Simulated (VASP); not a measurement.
# Te2W in VASP: single point with PBEsol+D3(BJ)

Aim: the single point of Te2W with PBEsol+D3(BJ).

Everything below comes from runs of VASP 6.6.1. Logs are shortened: lines on timing, memory, paths and dates and some standing lists are left out, and cuts for length are marked.

## Step 1: The cell of the first run

The cell holds a slab with vacuum, 3 atoms: a = 3.480 Å, b = 3.480 Å, c = 24.300 Å, α = 90.00°, β = 90.00°, γ = 120.00°.

## Step 2: Single point, PBEsol+D3(BJ)

File INCAR:

```
PREC     = Accurate       # precision mode
ENCUT    = 400            # plane-wave cutoff, eV
EDIFF    = 1E-6           # SCF threshold, eV
ISMEAR   = 0              # smearing method
SIGMA    = 0.04           # smearing width, eV
LREAL    = F              # projectors in reciprocal space
LASPH    = T              # aspherical terms in the spheres
NELM     = 120            # most SCF steps
ALGO     = Normal         # electronic algorithm
ISIF     = 2              # what is computed and relaxed
LWAVE    = F              # write WAVECAR
LCHARG   = F              # write CHGCAR
LDIPOL   = T            
IDIPOL   = 3            
DIPOL    = 0.5 0.5 0.376
GGA      = PS             # functional
IVDW     = 12             # dispersion correction
NBANDS   = 20             # bands
GGA_COMPAT= F            
NELMDL   = -8
```

File KPOINTS:

```
Automatic mesh
0
Gamma
  12 12 1
```

File POSCAR:

```
Te2W
1.0
    3.4798004425      0.0000000000      0.0000000000
   -1.7399002213      3.0135955833      0.0000000000
    0.0000000000      0.0000000000     24.3000000000
Te W
2 1
Direct
    0.6666666667      0.3333333333      0.3013070835
    0.6666666667      0.3333333333      0.4503746747
    0.3333333333      0.6666666667      0.3758268166
```

Potentials or basis: VASP PAW PBE potentials, release 64 (Te, W_sv).

On the command line:

```
> cat potpaw_PBE.64/Te/POTCAR potpaw_PBE.64/W_sv/POTCAR > POTCAR
> mpirun -np 1 vasp_std > vasp.out
```

OUTCAR:

```text
PREC = Accurate
   ENCUT = 400
   EDIFF = 1E-6
   ISMEAR = 0
   LREAL = F
   LASPH = T
   NELM = 120
   ISIF = 2
   GGA = PS
   IVDW = 12
   NELMDL = -8
 IVDW          = 12

 ion  position               nearest neighbor table
   1  0.667  0.333  0.301-   3 2.70   3 2.70   3 2.70   2 3.62
   2  0.667  0.333  0.450-   3 2.71   3 2.71   3 2.71   1 3.62
   3  0.333  0.667  0.376-   1 2.70   1 2.70   1 2.70   2 2.71   2 2.71   2 2.71

  LATTYP: Found a hexagonal cell.
 ALAT       =     3.4798004425
 C/A-ratio  =     6.9831590637

  Lattice vectors:

 A1 = (   3.4798004425,   0.0000000000,   0.0000000000)
 A2 = (  -1.7399002213,   3.0135955833,   0.0000000000)
 A3 = (   0.0000000000,   0.0000000000,  24.3000000000)

Analysis of symmetry for initial positions (statically):
=====================================================================
 Subroutine PRICEL returns:
 Original cell was already a primitive cell.

 Routine SETGRP: Setting up the symmetry group for a
 hexagonal supercell.

 Subroutine GETGRP returns: Found  6 space group operations
 (whereof  6 operations were pure point group operations)
 out of a pool of 24 trial point group operations.

The static configuration has the point symmetry C_3v.

Analysis of symmetry for dynamics (positions and initial velocities):
=====================================================================
 Subroutine PRICEL returns:
 Original cell was already a primitive cell.

 Routine SETGRP: Setting up the symmetry group for a
 hexagonal supercell.

 Subroutine GETGRP returns: Found  6 space group operations
 (whereof  6 operations were pure point group operations)
 out of a pool of 24 trial point group operations.

The dynamic configuration has the point symmetry C_3v.

 Subroutine INISYM returns: Found  6 space group operations
 (whereof  6 operations are pure point group operations),
 and found     1 'primitive' translations

----------------------------------------------------------------------------------------

                                     Primitive cell

  volume of cell :     254.8271

  direct lattice vectors                    reciprocal lattice vectors
     3.479800443  0.000000000  0.000000000     0.287372801  0.165914764  0.000000000
    -1.739900221  3.013595583  0.000000000     0.000000000  0.331829528  0.000000000
     0.000000000  0.000000000 24.300000000     0.000000000  0.000000000  0.041152263

  length of vectors
     3.479800443  3.479800443 24.300000000     0.331829528  0.331829528  0.041152263

  position of ions in fractional coordinates (direct lattice)
     0.666666667  0.333333333  0.301307083
     0.666666667  0.333333333  0.450374675
     0.333333333  0.666666667  0.375826817

  ion indices of the primitive-cell ions
   primitive index   ion index
                 1           1
                 2           2
                 3           3

----------------------------------------------------------------------------------------

 KPOINTS: Automatic mesh

Automatic generation of k-mesh.
 Grid dimensions read from file:
 generate k-points for:   12   12    1

 Generating k-lattice:

  Cartesian coordinates                     Fractional coordinates (reciprocal lattice)
     0.023947733  0.013826230  0.000000000     0.083333333  0.000000000  0.000000000
     0.000000000  0.027652461  0.000000000     0.000000000  0.083333333  0.000000000
     0.000000000  0.000000000  0.041152263     0.000000000  0.000000000  1.000000000

  Length of vectors
     0.027652461  0.027652461  0.041152263

  Shift w.r.t. Gamma in fractional coordinates (k-lattice)
     0.000000000  0.000000000  0.000000000

 Subroutine IBZKPT returns following result:
 ===========================================

 Found     19 irreducible k-points:

 Following reciprocal coordinates:
            Coordinates               Weight
  0.000000  0.000000  0.000000      1.000000
  0.083333  0.000000  0.000000      6.000000
  0.166667 -0.000000  0.000000      6.000000
  0.250000 -0.000000  0.000000      6.000000
  0.333333  0.000000  0.000000      6.000000
  0.416667 -0.000000  0.000000      6.000000
[... 11 lines left out ...]
  0.333333  0.250000  0.000000     12.000000
  0.333333  0.333333  0.000000      2.000000
   k-points           NKPTS =     19   k-points in BZ     NKDIM =     19   number of bands    NBANDS=     20
   number of dos      NEDOS =    301   number of ions     NIONS =      3
   total plane-waves  NPLWV =  92160
   dimension x,y,z NGX =    24 NGY =   24 NGZ =  160
   dimension x,y,z NGXF=    48 NGYF=   48 NGZF=  320
   ions per type =               2   1
   NGX,Y,Z   is equivalent  to a cutoff of  11.47, 11.47, 10.95 a.u.
   NGXF,Y,Z  is equivalent  to a cutoff of  22.93, 22.93, 21.89 a.u.
 SYSTEM =  unknown system
   PREC   = accura    normal or accurate (medium, high low for compatibility)
   ISTART =      0    job   : 0-new  1-cont  2-samecut
   ICHARG =      2    charge: 1-file 2-atom 10-const
   ISPIN  =      1    spin polarized calculation?
   LNONCOLLINEAR =      F non collinear calculations
   LSORBIT =      F    spin-orbit coupling
   LASPH  =      T    aspherical Exc in radial PAW
   ENCUT  =  400.0 eV  29.40 Ry    5.42 a.u.   5.67  5.67 39.63*2*pi/ulx,y,z
   NELM   =    120;   NELMIN=  2; NELMDL= -8     # of ELM steps
   EDIFF  = 0.1E-05   stopping-criterion for ELM
   LREAL  =      F    real-space projection
   EDIFFG = 0.1E-04   stopping-criterion for IOM
   NSW    =      0    number of steps for IOM
   IBRION =     -1    ionic relax: 0-MD 1-quasi-New 2-CG
   NFREE  =      0    steps in history (QN), initial steepest desc. (CG)
   ISIF   =      2    stress and relaxation
   ISYM   =      2    0-nonsym 1-usesym 2-fastsym
   POTIM  = 0.5000    time-step for ionic-motion
   TEBEG  =    0.0;   TEEND  =   0.0 temperature during run
   PSTRESS=    0.0 pullay stress
   NELECT =      26.0000    total number of electrons
   NUPDOWN=      -1.0000    fix difference up-down
   EMIN   =  10.00;   EMAX   =-10.00  energy-range for DOS
   EFERMI =   0.00;   METHOD = LEGACY
   ISMEAR =     0;   SIGMA  =   0.04  broadening in eV -4-tet -1-fermi 0-gaus
   EFERMI_NEDOS =   21; number of points for ismear=-14 and -15
   IALGO  =     38    algorithm
   IMIX   =      4    mixing-type and parameters
     AMIX     =   0.40;   BMIX     =  1.00
     AMIX_MAG =   1.60;   BMIX_MAG =  1.00
  volume/ion in A,a.u.               =      84.94       573.22
  Fermi-wavevector in a.u.,A,eV,Ry     =   0.764981  1.445605  7.962078  0.585196
  Thomas-Fermi vector in A             =   1.865002
   LORBIT       =      0    0 simple, 1 ext, 2 COOP (PROOUT), +10 PAW based schemes
   GGA     = PS    functional components
   LHFCALC =     F    Hartree Fock is set to
   AEXX    =    0.0000 exact exchange contribution
   IVDW    =    12    specifies the selected vdW correction
   LEPSILON=     F    determine dielectric tensor
   LRPA    =     F    only Hartree local field effects (RPA)
 non-spin polarized calculation
 Gauss-broadening in eV      SIGMA  =   0.04
  energy-cutoff  :      400.00
  volume of cell :      254.83
 maximum number of plane-waves:      4663
 NGX is ok and might be reduce to    24
   NGX = 11   NGY = 11   NGZ = 79

 dipolmoment           0.000000      0.000000      0.000011 electrons x Angstroem

 number of electron      25.9999996 magnetization

 dipolmoment           0.000000      0.000000     -0.000051 electrons x Angstroem

 Free energy of the ion-electron system (eV)
  ---------------------------------------------------
  ext. energy  EPLUGINS =         0.00000000
  ---------------------------------------------------
  free energy    TOTEN  =       -21.03338353 eV

  energy without entropy =      -21.03338353  energy(sigma->0) =      -21.03338353

 E-fermi :  -0.8087     XC(G=0):  -3.5420

 val. band max:       -1.0662435252   @ k =   0.3333   0.3333   0.0000
 cond. band min:       0.1766955774   @ k =   0.3333   0.3333   0.0000
 fundamental gap:      1.2429391026
 Fermi energy:        -0.8087495203

 k-point     1 :       0.0000    0.0000    0.0000
  band No.  band energies     occupation
      1     -74.8711      2.00000
      2     -39.1279      2.00000
      3     -39.0377      2.00000
      4     -39.0377      2.00000
      5     -14.3531      2.00000
      6     -13.1365      2.00000
[... 12 lines left out ...]
     19       3.3336      0.00000
     20       3.8387      0.00000

 k-point     2 :       0.0833    0.0000    0.0000
  band No.  band energies     occupation
      1     -74.8708      2.00000
      2     -39.1262      2.00000
      3     -39.0462      2.00000
      4     -39.0397      2.00000
      5     -14.2442      2.00000
      6     -13.0654      2.00000
[... 12 lines left out ...]
     19       3.4581      0.00000
     20       3.9806      0.00000

 k-point     3 :       0.1667   -0.0000    0.0000
  band No.  band energies     occupation
      1     -74.8700      2.00000
      2     -39.1214      2.00000
      3     -39.0694      2.00000
      4     -39.0452      2.00000
      5     -13.9266      2.00000
      6     -12.8587      2.00000
[... 12 lines left out ...]
     19       3.8144      0.00000
     20       4.3173      0.00000

 k-point     4 :       0.2500   -0.0000    0.0000
  band No.  band energies     occupation
      1     -74.8688      2.00000
      2     -39.1149      2.00000
      3     -39.1009      2.00000
      4     -39.0528      2.00000
      5     -13.4315      2.00000
      6     -12.5396      2.00000
[... 314 lines left out ...]
 k-point    18 :       0.3333    0.2500    0.0000
  band No.  band energies     occupation
      1     -74.8662      2.00000
      2     -39.1419      2.00000
      3     -39.1037      2.00000
      4     -39.0994      2.00000
      5     -11.7469      2.00000
      6     -11.5002      2.00000
[... 12 lines left out ...]
     19       4.6469      0.00000
     20       5.9753      0.00000

 k-point    19 :       0.3333    0.3333    0.0000
  band No.  band energies     occupation
      1     -74.8661      2.00000
      2     -39.1325      2.00000
      3     -39.1183      2.00000
      4     -39.0986      2.00000
      5     -11.6230      2.00000
      6     -11.4230      2.00000
[... 12 lines left out ...]
     19       4.0227      0.00000
     20       6.0492      0.00000

------------------------ aborting loop because EDIFF is reached ----------------------------------------

 vacuum level on the upper side and lower side of the slab       (xc-potential included)        -0.007        -0.006

 Edisp (eV)   -1.06520

 E8    (eV) :    -0.7669

  FORCE on cell =-STRESS in cart. coord.  units (eV):
  Direction    XX          YY          ZZ          XY          YZ          ZX
  --------------------------------------------------------------------------------------
  -------------------------------------------------------------------------------------
  Total      -0.57635    -0.57635     0.14490     0.00000     0.00000    -0.00000
  in kB      -3.62366    -3.62366     0.91104     0.00000     0.00000    -0.00000
  external pressure =       -2.11 kB  Pullay stress =        0.00 kB

 VOLUME and BASIS-vectors are now :
 -----------------------------------------------------------------------------
  energy-cutoff  :      400.00
  volume of cell :      254.83
      direct lattice vectors                 reciprocal lattice vectors
     3.479800443  0.000000000  0.000000000     0.287372801  0.165914764  0.000000000
    -1.739900221  3.013595583  0.000000000     0.000000000  0.331829528  0.000000000
     0.000000000  0.000000000 24.300000000     0.000000000  0.000000000  0.041152263

 POSITION                                       TOTAL-FORCE (eV/Angst)
 -----------------------------------------------------------------------------------
      1.73990      1.00453      7.32176         0.000000      0.000000     -0.050824
      1.73990      1.00453     10.94410        -0.000000      0.000000      0.042317
     -0.00000      2.00906      9.13259         0.000000      0.000000      0.008507
 -----------------------------------------------------------------------------------
    total drift:                                0.000000     -0.000000     -0.000193

  FREE ENERGIE OF THE ION-ELECTRON SYSTEM (eV)
  ---------------------------------------------------
  free  energy   TOTEN  =       -22.0985883109 eV

  energy  without entropy=      -22.0985883109  energy(sigma->0) =      -22.09858831

 vacuum level on the upper side and lower side of the slab         3.681         3.682
```

Wall time 3.3 min (1 thread of Intel Xeon 8481C, shared host); peak memory 0.3 GiB.

Results:

| Quantity | Value |
| --- | --- |
| Free energy | -22.0986 eV |
| Largest force | 0.051 eV/Å |
| Band gap on the k mesh | 1.24 eV |
| Dispersion energy per atom | -0.355 eV |

Forces in eV/Å, atoms in the order of the input:
```
Te   0.000  0.000 -0.051
Te   0.000  0.000  0.042
W    0.000  0.000  0.009
```

Caveat: the PAW data sets were made with another functional, which shifts forces and pressure a little; spin-orbit coupling is left out, which moves the levels of the heavy elements.
